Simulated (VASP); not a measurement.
# Ba (Fm-3m) in VASP: relaxation of cell and atoms with r2SCAN

Aim: the relaxation of cell and atoms of Ba with r2SCAN.

Everything below comes from runs of VASP 6.6.1. Logs are shortened: lines on timing, memory, paths and dates and some standing lists are left out, and cuts for length are marked.

### Step 1. The cell of the first run

The structure is cubic, space group Fm-3m (No. 225). The conventional cell has a = 6.465 Å, b = 6.465 Å, c = 6.465 Å, α = 90.00°, β = 90.00°, γ = 90.00°.

This isn't the form of Ba at room conditions, which is bcc.

### Step 2. Relaxation of cell and atoms, r2SCAN

File POSCAR:

```
Ba
1.0
    0.0000000000      3.2326650028      3.2326650028
    3.2326650028      0.0000000000      3.2326650028
    3.2326650028      3.2326650028      0.0000000000
Ba
1
Direct
    0.0000000000      0.0000000000      0.0000000000
```

File INCAR.step1:

```
SYSTEM = Ba
PREC = Accurate
ENCUT = 600
ISMEAR = -1
SIGMA = 0.1
LREAL = .FALSE.
LASPH = .TRUE.
NELM = 100
GGA = PE
ALGO = Normal
EDIFF = 1E-4
LWAVE = .TRUE.
LCHARG = .FALSE.
```

File INCAR.step2:

```
SYSTEM = Ba
PREC = Accurate
ENCUT = 600
EDIFF = 1E-7
ISMEAR = -1
SIGMA = 0.1
LREAL = .FALSE.
LASPH = .TRUE.
NELM = 100
ALGO = Normal
ISIF = 3
LWAVE = .FALSE.
LCHARG = .FALSE.
METAGGA = R2SCAN
LMIXTAU = .TRUE.
IBRION = 2
NSW = 100
EDIFFG = -0.002
ISTART = 1
```

File KPOINTS:

```
regular mesh
0
G
  12 12 12
  0 0 0
```

Potentials or basis: VASP PAW PBE potentials, release 64 (Ba_sv).

The run is started by

```bash
> cat potpaw_PBE.64/Ba_sv/POTCAR > POTCAR
> cp INCAR.step1 INCAR
> mpirun -np 1 vasp_std > vasp.out
> cp INCAR.step2 INCAR
> mpirun -np 1 vasp_std > vasp.out
```

OUTCAR:

```text
SYSTEM = Ba
   PREC = Accurate
   ENCUT = 600
   EDIFF = 1E-7
   ISMEAR = -1
   LREAL = .FALSE.
   LASPH = .TRUE.
   NELM = 100
   ISIF = 3
   METAGGA = R2SCAN
   IBRION = 2
   NSW = 100
   EDIFFG = -0.002
   ISTART = 1

 ion  position               nearest neighbor table
   1  0.000  0.000  0.000-

  LATTYP: Found a face centered cubic cell.
 ALAT       =     6.4653300056

  Lattice vectors:

 A1 = (   0.0000000000,   3.2326650028,   3.2326650028)
 A2 = (   3.2326650028,   0.0000000000,   3.2326650028)
 A3 = (   3.2326650028,   3.2326650028,   0.0000000000)

Analysis of symmetry for initial positions (statically):
=====================================================================
 Subroutine PRICEL returns:
 Original cell was already a primitive cell.

 Routine SETGRP: Setting up the symmetry group for a
 face centered cubic supercell.

 Subroutine GETGRP returns: Found 48 space group operations
 (whereof 48 operations were pure point group operations)
 out of a pool of 48 trial point group operations.

The static configuration has the point symmetry O_h .

Analysis of symmetry for dynamics (positions and initial velocities):
=====================================================================
 Subroutine PRICEL returns:
 Original cell was already a primitive cell.

 Routine SETGRP: Setting up the symmetry group for a
 face centered cubic supercell.

 Subroutine GETGRP returns: Found 48 space group operations
 (whereof 48 operations were pure point group operations)
 out of a pool of 48 trial point group operations.

The dynamic configuration has the point symmetry O_h .

 Subroutine INISYM returns: Found 48 space group operations
 (whereof 48 operations are pure point group operations),
 and found     1 'primitive' translations

----------------------------------------------------------------------------------------

                                     Primitive cell

  volume of cell :      67.5635

  direct lattice vectors                    reciprocal lattice vectors
     0.000000000  3.232665003  3.232665003    -0.154671146  0.154671146  0.154671146
     3.232665003  0.000000000  3.232665003     0.154671146 -0.154671146  0.154671146
     3.232665003  3.232665003  0.000000000     0.154671146  0.154671146 -0.154671146

  length of vectors
     4.571678690  4.571678690  4.571678690     0.267898283  0.267898283  0.267898283

[... 76 lines left out ...]
   ENCUT  =  600.0 eV  44.10 Ry    6.64 a.u.   9.13  9.13  9.13*2*pi/ulx,y,z
   NELM   =    100;   NELMIN=  2; NELMDL=  0     # of ELM steps
   EDIFF  = 0.1E-06   stopping-criterion for ELM
   LREAL  =      F    real-space projection
   EDIFFG = -.2E-02   stopping-criterion for IOM
   NSW    =    100    number of steps for IOM
   IBRION =      2    ionic relax: 0-MD 1-quasi-New 2-CG
   NFREE  =      1    steps in history (QN), initial steepest desc. (CG)
   ISIF   =      3    stress and relaxation
   ISYM   =      2    0-nonsym 1-usesym 2-fastsym
   POTIM  = 0.5000    time-step for ionic-motion
   TEBEG  =    0.0;   TEEND  =   0.0 temperature during run
   PSTRESS=    0.0 pullay stress
   NELECT =      10.0000    total number of electrons
   NUPDOWN=      -1.0000    fix difference up-down
   EMIN   =  10.00;   EMAX   =-10.00  energy-range for DOS
   EFERMI =   0.00;   METHOD = LEGACY
   ISMEAR =    -1;   SIGMA  =   0.10  broadening in eV -4-tet -1-fermi 0-gaus
   EFERMI_NEDOS =   21; number of points for ismear=-14 and -15
   IALGO  =     38    algorithm
   IMIX   =      4    mixing-type and parameters
     AMIX     =   0.40;   BMIX     =  1.00
     AMIX_MAG =   1.60;   BMIX_MAG =  1.00
  volume/ion in A,a.u.               =      67.56       455.94
  Fermi-wavevector in a.u.,A,eV,Ry     =   0.865973  1.636451 10.203124  0.749908
  Thomas-Fermi vector in A             =   1.984294
   LORBIT       =      0    0 simple, 1 ext, 2 COOP (PROOUT), +10 PAW based schemes
   METAGGA = R2SCAN    functional components
   LHFCALC =     F    Hartree Fock is set to
   AEXX    =    0.0000 exact exchange contribution
   IVDW    =     0    specifies the selected vdW correction
   LEPSILON=     F    determine dielectric tensor
   LRPA    =     F    only Hartree local field effects (RPA)
 conjugate gradient relaxation of ions
 non-spin polarized calculation
  energy-cutoff  :      600.00
  volume of cell :       67.56
 maximum number of plane-waves:      2285
 NGX is ok and might be reduce to    40

 number of electron       9.9999999 magnetization

 Free energy of the ion-electron system (eV)
  ---------------------------------------------------
  ext. energy  EPLUGINS =         0.00000000
  ---------------------------------------------------
  free energy    TOTEN  =       -26.42483067 eV

  energy without entropy =      -26.37205894  energy(sigma->0) =      -26.39844481

 E-fermi :   1.5702     XC(G=0):  -7.5997

 val. band max:        1.5593936693   @ k =   0.5000   0.4167   0.0000
 cond. band min:       1.5819832900   @ k =   0.4167   0.4167   0.0000
 fundamental gap:      0.0225896206
 Fermi energy:         1.5701545381

 k-point     1 :       0.0000    0.0000    0.0000
  band No.  band energies     occupation
      1     -28.5240      2.00000
      2     -13.0913      2.00000
      3     -13.0913      2.00000
      4     -13.0913      2.00000
      5      -1.3598      2.00000
      6       3.5054      0.00000
      7       3.5054      0.00000
      8       3.5054      0.00000
      9       5.0147      0.00000
[... 265 lines left out ...]
 k-point    24 :      -0.4167    0.1667    0.0000
  band No.  band energies     occupation
      1     -28.4887      2.00000
      2     -13.4379      2.00000
      3     -13.2106      2.00000
      4     -13.1542      2.00000
      5       1.0400      1.99009
      6       2.0323      0.01948
      7       2.8751      0.00000
      8       3.6746      0.00000
      9       5.7923      0.00000

 [... further k-points ...]
[... 5 lines left out ...]
  --------------------------------------------------------------------------------------
  -------------------------------------------------------------------------------------
  Total       -0.0019248     -0.0019248     -0.0019248     -0.0000000      0.0000000     -0.0000000
  in kB       -0.0456440     -0.0456440     -0.0456440     -0.0000000      0.0000000     -0.0000000
  external PRESSURE =      -0.0456440 kB  Pullay stress =       0.0000000 kB

 VOLUME and BASIS-vectors are now :
 -----------------------------------------------------------------------------
  energy-cutoff  :      600.00
  volume of cell :       67.56
      direct lattice vectors                 reciprocal lattice vectors
     0.000000000  3.232665003  3.232665003    -0.154671146  0.154671146  0.154671146
     3.232665003  0.000000000  3.232665003     0.154671146 -0.154671146  0.154671146
     3.232665003  3.232665003  0.000000000     0.154671146  0.154671146 -0.154671146

 POSITION                                       TOTAL-FORCE (eV/Angst)
 -----------------------------------------------------------------------------------
      0.00000      0.00000      0.00000        -0.000000     -0.000000     -0.000000
 -----------------------------------------------------------------------------------
    total drift:                               -0.000000     -0.000000     -0.000000

  FREE ENERGIE OF THE ION-ELECTRON SYSTEM (eV)
  ---------------------------------------------------
  free  energy   TOTEN  =       -26.4248306722 eV

  energy  without entropy=      -26.3720589387  energy(sigma->0) =      -26.39844481

 reached required accuracy - stopping structural energy minimisation
```

OUTCAR.step1:

```text
SYSTEM = Ba
   PREC = Accurate
   ENCUT = 600
   ISMEAR = -1
   LREAL = .FALSE.
   LASPH = .TRUE.
[... 507 lines left out ...]
 -----------------------------------------------------------------------------------
      0.00000      0.00000      0.00000         0.000000     -0.000000     -0.000000
 -----------------------------------------------------------------------------------
    total drift:                               -0.000000     -0.000000     -0.000000

  FREE ENERGIE OF THE ION-ELECTRON SYSTEM (eV)
  ---------------------------------------------------
  free  energy   TOTEN  =        -1.9155028729 eV

  energy  without entropy=       -1.8579940764  energy(sigma->0) =       -1.88674847
```

Wall time 1.7 min (1 thread of Intel Xeon 6975P-C (Granite Rapids), shared host); peak memory 0.28 GiB.

Results:

```yaml
Free_energy: -26.4248 eV
Pressure_after_relaxing: 0.0 GPa
Band_gap_on_the_k_mesh: zero (bands 5 and 6 overlap by 0.15 eV)
```

Final structure:
```cif
data_structure
_symmetry_space_group_name_H-M 'P 1'
_symmetry_Int_Tables_number 1
_cell_length_a 4.5717
_cell_length_b 4.5717
_cell_length_c 4.5717
_cell_angle_alpha 60.000
_cell_angle_beta 60.000
_cell_angle_gamma 60.000
_cell_volume 67.56
loop_
_atom_site_label
_atom_site_type_symbol
_atom_site_fract_x
_atom_site_fract_y
_atom_site_fract_z
_atom_site_occupancy
Ba1 Ba 0.00000 0.00000 0.00000 1
```

Levels at points of the mesh, in eV from the Fermi level:
| k point | band 2 | band 3 | band 4 | band 5 | band 6 | band 7 | band 8 | band 9 |
| --- | --- | --- | --- | --- | --- | --- | --- | --- |
| (0.00, 0.00, 0.00) | -14.66 | -14.66 | -14.66 | -2.93 | 1.94 | 1.94 | 1.94 | 3.44 |
| (0.50, 0.00, 0.00) | -15.04 | -14.71 | -14.71 | -0.93 | 0.77 | 1.75 | 1.75 | 4.55 |
| (0.50, 0.50, 0.00) | -15.02 | -14.80 | -14.80 | -0.82 | -0.08 | 1.82 | 4.57 | 4.89 |

Caveat: the PAW data sets were made with another functional, which shifts forces and pressure a little; spin-orbit coupling is left out, which moves the levels of the heavy elements.

The gap in the log of VASP goes by the Fermi energy; the results here count the filled bands.